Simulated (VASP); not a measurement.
# La8ScGa7O24 (a cell with a defect) in VASP: single point with PBEsol

Aim: the single point of La8ScGa7O24 (a cell with a defect) with PBEsol.

Program: VASP 6.6.1. These are calculated values, not measurements. Logs are shortened: lines on timing, memory, paths and dates and some standing lists are left out, and cuts for length are marked.

**1. The cell of the first run**

The cell holds a defect, 40 atoms: a = 7.729 Å, b = 7.729 Å, c = 7.729 Å, α = 90.00°, β = 90.00°, γ = 90.00°.

**2. Single point, PBEsol**

The input, INCAR:

```
SYSTEM = La8ScGa7O24
ALGO = Normal
EDIFF = 1E-6
ENCUT = 520
GGA = PS
ISIF = 2
ISMEAR = -1
ISYM = 0
LASPH = .True.
LCHARG = .False.
LREAL = Auto
LWAVE = .False.
NBANDS = 193
NELM = 100
PREC = Accurate
SIGMA = 0.05
```

The input, KPOINTS:

```
Automatic mesh
0
Gamma
  1 1 1
  0.25 0.25 0.25
```

The input, POSCAR:

```
La8ScGa7O24
1.0
    7.7293080000      0.0000000000      0.0000000000
    0.0000000000      7.7293080000      0.0000000000
    0.0000000000      0.0000000000      7.7293080000
La Sc Ga O
8 1 7 24
Direct
    0.0152800000      0.9950280000      0.0079360000
    0.0083990000      0.9972220000      0.5188320000
    0.9826160000      0.5003330000      0.9882990000
    0.9859560000      0.5015530000      0.4855750000
    0.5150850000      0.9973980000      0.0159460000
    0.5184760000      0.9986950000      0.5133110000
    0.4927310000      0.5018110000      0.9827560000
    0.4858440000      0.5040000000      0.4936470000
    0.2505480000      0.2494970000      0.2507970000
    0.2505470000      0.2495210000      0.7507990000
    0.2505370000      0.7494840000      0.2507810000
    0.2505380000      0.7494960000      0.7507920000
    0.7505370000      0.2494800000      0.2507790000
    0.7505630000      0.2494980000      0.7507910000
    0.7505320000      0.7495090000      0.2507980000
    0.7505640000      0.7495170000      0.7507970000
    0.2860600000      0.2076780000      0.9939970000
    0.2150590000      0.2914030000      0.5076120000
    0.2746440000      0.7943590000      0.0003580000
    0.2264470000      0.7046480000      0.5012350000
    0.7137310000      0.2851850000      0.9993410000
    0.7874630000      0.2138880000      0.5022660000
    0.7263590000      0.7139640000      0.9996340000
    0.7746970000      0.7851110000      0.5019810000
    0.9930540000      0.2928710000      0.2181510000
    0.9997550000      0.2142640000      0.7884430000
    0.9988760000      0.7041950000      0.2262400000
    0.0008090000      0.7841120000      0.7745180000
    0.5080360000      0.2061950000      0.2835080000
    0.5013770000      0.2847220000      0.7131510000
    0.5022070000      0.7948260000      0.2753380000
    0.5002710000      0.7149170000      0.7271050000
    0.2039520000      0.9924940000      0.2834370000
    0.2766930000      0.9984680000      0.7032740000
    0.2971410000      0.5065210000      0.2181300000
    0.2244770000      0.5005470000      0.7984220000
    0.7873810000      0.9982190000      0.2117220000
    0.7143550000      0.9991200000      0.7794990000
    0.7137790000      0.5008080000      0.2899180000
    0.7867710000      0.4999020000      0.7221100000
```

Potentials or basis: VASP PAW PBE potentials, release 64 (La, Sc_sv, Ga_d, O).

The run is started by

```sh
$ cat potpaw_PBE.64/La/POTCAR potpaw_PBE.64/Sc_sv/POTCAR potpaw_PBE.64/Ga_d/POTCAR potpaw_PBE.64/O/POTCAR > POTCAR
$ mpirun -np 1 vasp_std > vasp.out
```

OUTCAR:

```text
SYSTEM = La8ScGa7O24
   EDIFF = 1E-6
   ENCUT = 520
   GGA = PS
   ISIF = 2
   ISMEAR = -1
   ISYM = 0
   LASPH = .True.
   LREAL = Auto
   NELM = 100
   PREC = Accurate

 ion  position               nearest neighbor table
   1  0.015  0.995  0.008-  37 2.36  26 2.40  28 2.43  19 2.54  33 2.58  17 2.66  27 2.81  25 2.82
                            11 3.23   9 3.27  12 3.30
   2  0.008  0.997  0.519-  33 2.37  22 2.40  24 2.44  34 2.52  28 2.57  26 2.68  18 2.78  20 2.82
                            12 3.22  10 3.24  16 3.29   9 3.41
   3  0.983  0.500  0.988-  36 2.38  25 2.39  27 2.43  40 2.55  23 2.58  21 2.66  26 2.70  28 2.75
                            16 3.21  14 3.22   9 3.49
   4  0.986  0.502  0.486-  40 2.39  18 2.41  20 2.44  27 2.55  39 2.59  25 2.62  22 2.70  24 2.74
                            15 3.21  13 3.23   9 3.36
   5  0.515  0.997  0.016-  38 2.39  17 2.41  19 2.44  31 2.55  37 2.59  29 2.62  21 2.71  23 2.74
                            15 3.21  13 3.23   9 3.36
   6  0.518  0.999  0.513-  34 2.38  29 2.39  31 2.43  38 2.55  24 2.58  22 2.66  30 2.70  32 2.75
                            16 3.21  14 3.22   9 3.49
   7  0.493  0.502  0.983-  35 2.37  21 2.40  23 2.44  36 2.52  32 2.57  30 2.68  17 2.78  19 2.82
                            12 3.22  10 3.24  16 3.29   9 3.41
   8  0.486  0.504  0.494-  39 2.36  30 2.40  32 2.43  20 2.54  35 2.58  18 2.66  31 2.81  29 2.82
                            11 3.23   9 3.27  12 3.30
   9  0.251  0.249  0.251-  17 2.03  18 2.03  29 2.03  25 2.03  33 2.03  35 2.03   1 3.27   8 3.27
                             4 3.36   5 3.36   2 3.41   7 3.41   6 3.49   3 3.49
  10  0.251  0.250  0.751-  18 1.93  17 1.93  26 1.98  30 1.98  36 1.99  34 1.99   2 3.24   7 3.24

  11  0.251  0.749  0.251-  35 1.93  33 1.93  19 1.98  20 1.98  27 1.99  31 1.99   1 3.23   8 3.23

  12  0.251  0.749  0.751-  32 1.96  28 1.96  20 1.97  19 1.97  36 1.97  34 1.97   2 3.22   7 3.22
                             1 3.30   8 3.30
  13  0.751  0.249  0.251-  29 1.92  25 1.92  21 1.98  22 1.98  37 1.99  39 1.99   4 3.23   5 3.23

  14  0.751  0.249  0.751-  22 1.96  21 1.96  30 1.97  26 1.97  38 1.97  40 1.97   6 3.22   3 3.22

  15  0.751  0.750  0.251-  31 1.96  27 1.96  39 1.97  37 1.97  23 1.97  24 1.97   4 3.21   5 3.21

  16  0.751  0.750  0.751-  24 1.95  23 1.95  28 1.96  32 1.96  38 1.96  40 1.96   3 3.21   6 3.21
                             7 3.29   2 3.29
  17  0.286  0.208  0.994-  10 1.93   9 2.03   5 2.41   1 2.66   7 2.78
  18  0.215  0.291  0.508-  10 1.93   9 2.03   4 2.41   8 2.66   2 2.78
  19  0.275  0.794  0.000-  12 1.97  11 1.98   5 2.44   1 2.54   7 2.82
  20  0.226  0.705  0.501-  12 1.97  11 1.98   4 2.44   8 2.54   2 2.82
  21  0.714  0.285  0.999-  14 1.96  13 1.98   7 2.40   3 2.66   5 2.71
  22  0.787  0.214  0.502-  14 1.96  13 1.98   2 2.40   6 2.66   4 2.70
[... 8 lines left out ...]
  31  0.502  0.795  0.275-  15 1.96  11 1.99   6 2.43   5 2.55   8 2.81
  32  0.500  0.715  0.727-  12 1.96  16 1.96   8 2.43   7 2.57   6 2.75
  33  0.204  0.992  0.283-  11 1.93   9 2.03   2 2.37   1 2.58
  34  0.277  0.998  0.703-  12 1.97  10 1.99   6 2.38   2 2.52
  35  0.297  0.507  0.218-  11 1.93   9 2.03   7 2.37   8 2.58
  36  0.224  0.501  0.798-  12 1.97  10 1.99   3 2.38   7 2.52
  37  0.787  0.998  0.212-  15 1.97  13 1.99   1 2.36   5 2.59
  38  0.714  0.999  0.779-  16 1.96  14 1.97   5 2.39   6 2.55
  39  0.714  0.501  0.290-  15 1.97  13 1.99   8 2.36   4 2.59
  40  0.787  0.500  0.722-  16 1.96  14 1.97   4 2.39   3 2.55

IMPORTANT INFORMATION: All symmetrisations will be switched off!
NOSYMM: (Re-)initialisation of all symmetry stuff for point group C_1.

----------------------------------------------------------------------------------------

                                     Primitive cell

  volume of cell :     461.7659

  direct lattice vectors                    reciprocal lattice vectors
     7.729308000  0.000000000  0.000000000     0.129377688  0.000000000  0.000000000
     0.000000000  7.729308000  0.000000000     0.000000000  0.129377688  0.000000000
     0.000000000  0.000000000  7.729308000     0.000000000  0.000000000  0.129377688

  length of vectors
     7.729308000  7.729308000  7.729308000     0.129377688  0.129377688  0.129377688

  position of ions in fractional coordinates (direct lattice)
     0.015280000  0.995028000  0.007936000
     0.008399000  0.997222000  0.518832000
     0.982616000  0.500333000  0.988299000
     0.985956000  0.501553000  0.485575000
     0.515085000  0.997398000  0.015946000
     0.518476000  0.998695000  0.513311000
[... 32 lines left out ...]
     0.713779000  0.500808000  0.289918000
     0.786771000  0.499902000  0.722110000

  ion indices of the primitive-cell ions
   primitive index   ion index
                 1           1
                 2           2
                 3           3
                 4           4
                 5           5
                 6           6
[... 32 lines left out ...]
                39          39
                40          40

----------------------------------------------------------------------------------------

 KPOINTS: Automatic mesh

Automatic generation of k-mesh.
 Grid dimensions read from file:
 generate k-points for:    1    1    1

 Generating k-lattice:

  Cartesian coordinates                     Fractional coordinates (reciprocal lattice)
     0.129377688  0.000000000  0.000000000     1.000000000  0.000000000  0.000000000
     0.000000000  0.129377688  0.000000000     0.000000000  1.000000000  0.000000000
     0.000000000  0.000000000  0.129377688     0.000000000  0.000000000  1.000000000

  Length of vectors
     0.129377688  0.129377688  0.129377688

  Shift w.r.t. Gamma in fractional coordinates (k-lattice)
     0.250000000  0.250000000  0.250000000

 Subroutine IBZKPT returns following result:
 ===========================================

 Found      4 irreducible k-points:

 Following reciprocal coordinates:
            Coordinates               Weight
  0.250000  0.250000  0.250000      2.000000
 -0.250000  0.250000  0.250000      2.000000
 -0.250000 -0.250000  0.250000      2.000000
  0.250000 -0.250000  0.250000      2.000000
   k-points           NKPTS =      4   k-points in BZ     NKDIM =      4   number of bands    NBANDS=    193
   number of dos      NEDOS =    301   number of ions     NIONS =     40
   total plane-waves  NPLWV = 216000
   dimension x,y,z NGX =    60 NGY =   60 NGZ =   60
   dimension x,y,z NGXF=   120 NGYF=  120 NGZF=  120
   ions per type =               8   1   7  24
   NGX,Y,Z   is equivalent  to a cutoff of  12.91, 12.91, 12.91 a.u.
   NGXF,Y,Z  is equivalent  to a cutoff of  25.81, 25.81, 25.81 a.u.
 SYSTEM =  La8ScGa7O24
   PREC   = accura    normal or accurate (medium, high low for compatibility)
   ISTART =      0    job   : 0-new  1-cont  2-samecut
   ICHARG =      2    charge: 1-file 2-atom 10-const
   ISPIN  =      1    spin polarized calculation?
   LNONCOLLINEAR =      F non collinear calculations
   LSORBIT =      F    spin-orbit coupling
   LASPH  =      T    aspherical Exc in radial PAW
   ENCUT  =  520.0 eV  38.22 Ry    6.18 a.u.  14.37 14.37 14.37*2*pi/ulx,y,z
   NELM   =    100;   NELMIN=  2; NELMDL= -5     # of ELM steps
   EDIFF  = 0.1E-05   stopping-criterion for ELM
   LREAL  =      T    real-space projection
   EDIFFG = 0.1E-04   stopping-criterion for IOM
   NSW    =      0    number of steps for IOM
   IBRION =     -1    ionic relax: 0-MD 1-quasi-New 2-CG
   NFREE  =      0    steps in history (QN), initial steepest desc. (CG)
   ISIF   =      2    stress and relaxation
   ISYM   =      0    0-nonsym 1-usesym 2-fastsym
   POTIM  = 0.5000    time-step for ionic-motion
   TEBEG  =    0.0;   TEEND  =   0.0 temperature during run
   PSTRESS=    0.0 pullay stress
   NELECT =     334.0000    total number of electrons
   NUPDOWN=      -1.0000    fix difference up-down
   EMIN   =  10.00;   EMAX   =-10.00  energy-range for DOS
   EFERMI =   0.00;   METHOD = LEGACY
   ISMEAR =    -1;   SIGMA  =   0.05  broadening in eV -4-tet -1-fermi 0-gaus
   EFERMI_NEDOS =   21; number of points for ismear=-14 and -15
   IALGO  =     38    algorithm
   IMIX   =      4    mixing-type and parameters
     AMIX     =   0.40;   BMIX     =  1.00
     AMIX_MAG =   1.60;   BMIX_MAG =  1.00
  volume/ion in A,a.u.               =      11.54        77.90
  Fermi-wavevector in a.u.,A,eV,Ry     =   1.469546  2.777038 29.382652  2.159564
  Thomas-Fermi vector in A             =   2.584910
   LORBIT       =      0    0 simple, 1 ext, 2 COOP (PROOUT), +10 PAW based schemes
   GGA     = PS    functional components
   LHFCALC =     F    Hartree Fock is set to
   AEXX    =    0.0000 exact exchange contribution
   IVDW    =     0    specifies the selected vdW correction
   LEPSILON=     F    determine dielectric tensor
   LRPA    =     F    only Hartree local field effects (RPA)
 non-spin polarized calculation
  energy-cutoff  :      520.00
  volume of cell :      461.77
 maximum number of plane-waves:     12452
 NGX is ok and might be reduce to    60
   NGX = 29   NGY = 29   NGZ = 29

 number of electron     334.0000005 magnetization

 Free energy of the ion-electron system (eV)
  ---------------------------------------------------
  ext. energy  EPLUGINS =         0.00000000
  ---------------------------------------------------
  free energy    TOTEN  =      -312.52382681 eV

  energy without entropy =     -312.52382681  energy(sigma->0) =     -312.52382681

 E-fermi :   8.0240     XC(G=0): -12.1555

 val. band max:        6.6550747099   @ k =   0.2500  -0.2500   0.2500
 cond. band min:      11.4227224367   @ k =   0.2500  -0.2500   0.2500
 fundamental gap:      4.7676477268
 Fermi energy:         8.0239580151

 k-point     1 :       0.2500    0.2500    0.2500
  band No.  band energies     occupation
      1     -39.5234      2.00000
      2     -23.0498      2.00000
      3     -23.0005      2.00000
      4     -22.9889      2.00000
      5     -22.9828      2.00000
      6     -22.9456      2.00000
[... 171 lines left out ...]
    178      11.8399      0.00000
    179      11.8510      0.00000

 k-point     2 :      -0.2500    0.2500    0.2500
  band No.  band energies     occupation
      1     -39.5234      2.00000
      2     -23.0497      2.00000
      3     -23.0019      2.00000
      4     -22.9870      2.00000
      5     -22.9827      2.00000
      6     -22.9457      2.00000
[... 171 lines left out ...]
    178      11.8247      0.00000
    179      11.8516      0.00000

 k-point     3 :      -0.2500   -0.2500    0.2500
  band No.  band energies     occupation
      1     -39.5234      2.00000
      2     -23.0494      2.00000
      3     -23.0024      2.00000
      4     -22.9874      2.00000
      5     -22.9824      2.00000
      6     -22.9456      2.00000
[... 171 lines left out ...]
    178      11.8230      0.00000
    179      11.8514      0.00000

 k-point     4 :       0.2500   -0.2500    0.2500
  band No.  band energies     occupation
      1     -39.5234      2.00000
      2     -23.0491      2.00000
      3     -23.0025      2.00000
      4     -22.9886      2.00000
      5     -22.9823      2.00000
      6     -22.9451      2.00000
[... 171 lines left out ...]
    178      11.8279      0.00000
    179      11.8427      0.00000
 [bands above 179 left out]

------------------------ aborting loop because EDIFF is reached ----------------------------------------

  FORCE on cell =-STRESS in cart. coord.  units (eV):
  Direction    XX          YY          ZZ          XY          YZ          ZX
  --------------------------------------------------------------------------------------
  -------------------------------------------------------------------------------------
  Total       17.4816711     16.7731715     17.5723918     -0.7192034     -0.3496261     -0.9058541
  in kB       60.6557096     58.1974464     60.9704808     -2.4954017     -1.2130887     -3.1430190
  external PRESSURE =      59.9412123 kB  Pullay stress =       0.0000000 kB

 VOLUME and BASIS-vectors are now :
 -----------------------------------------------------------------------------
  energy-cutoff  :      520.00
  volume of cell :      461.77
      direct lattice vectors                 reciprocal lattice vectors
     7.729308000  0.000000000  0.000000000     0.129377688  0.000000000  0.000000000
     0.000000000  7.729308000  0.000000000     0.000000000  0.129377688  0.000000000
     0.000000000  0.000000000  7.729308000     0.000000000  0.000000000  0.129377688

 POSITION                                       TOTAL-FORCE (eV/Angst)
 -----------------------------------------------------------------------------------
      0.11810      7.69088      0.06134         0.008235      0.031140     -0.022088
      0.06492      7.70784      4.01021        -0.021486      0.019372      0.003527
      7.59494      3.86723      7.63887        -0.013417     -0.023475      0.030253
      7.62076      3.87666      3.75316         0.037494     -0.022092      0.004221
      3.98125      7.70920      0.12325        -0.035861      0.026507     -0.003259
      4.00746      7.71922      3.96754         0.013993      0.023034     -0.031525
[... 32 lines left out ...]
      5.51702      3.87090      2.24087        -0.026530      0.005455      0.006456
      6.08120      3.86390      5.58141        -0.001932      0.020966     -0.031235
 -----------------------------------------------------------------------------------
    total drift:                                0.012958     -0.014204      0.029497

  FREE ENERGIE OF THE ION-ELECTRON SYSTEM (eV)
  ---------------------------------------------------
  free  energy   TOTEN  =      -312.5238268096 eV

  energy  without entropy=     -312.5238268096  energy(sigma->0) =     -312.52382681
```

It took 32 min on 1 thread of Intel Xeon Platinum 8375C at 2.90GHz (Ice Lake), shared host; peak memory 0.65 GiB.

Results:

| Property | Result |
| --- | --- |
| Free energy | -312.5238 eV |
| Pressure | 6.0 GPa |
| Largest force | 0.071 eV/Å |
| Band gap on the k mesh | 4.77 eV |

Forces in eV/Å, atoms in the order of the input:
```
La   0.008  0.031 -0.022
La  -0.021  0.019  0.004
La  -0.013 -0.023  0.030
La   0.037 -0.022  0.004
La  -0.036  0.027 -0.003
La   0.014  0.023 -0.032
La   0.019 -0.022 -0.005
La  -0.011 -0.031  0.022
Sc   0.002  0.001  0.003
Ga   0.003 -0.001  0.003
Ga   0.002 -0.001  0.005
Ga   0.002 -0.003  0.003
Ga   0.004  0.000  0.004
Ga   0.002  0.000  0.005
Ga   0.004 -0.001  0.004
Ga   0.001 -0.003  0.003
O   -0.023 -0.025 -0.052
O    0.021  0.021  0.051
O    0.022 -0.001 -0.044
O   -0.023  0.002  0.041
O    0.005  0.008 -0.006
O   -0.008 -0.009  0.002
O   -0.035  0.001  0.032
O    0.035  0.002 -0.038
O   -0.033 -0.004 -0.028
O   -0.006 -0.014 -0.013
O    0.020 -0.013 -0.021
O   -0.041  0.001  0.031
O    0.037  0.001  0.026
O    0.004  0.017  0.015
O   -0.022  0.012  0.018
O    0.041  0.003 -0.036
O   -0.033 -0.060  0.018
O    0.024 -0.026 -0.016
O    0.035  0.059 -0.020
O   -0.029  0.028  0.012
O    0.022 -0.006 -0.008
O   -0.003 -0.019  0.032
O   -0.027  0.005  0.006
O   -0.002  0.021 -0.031
```

Stress tensor (GPa, compression positive):
```
 6.07 -0.25 -0.31
-0.25  5.82 -0.12
-0.31 -0.12  6.10
```

Caveat: the PAW data sets were made with another functional, which shifts forces and pressure a little; spin-orbit coupling is left out, which moves the levels of the heavy elements.
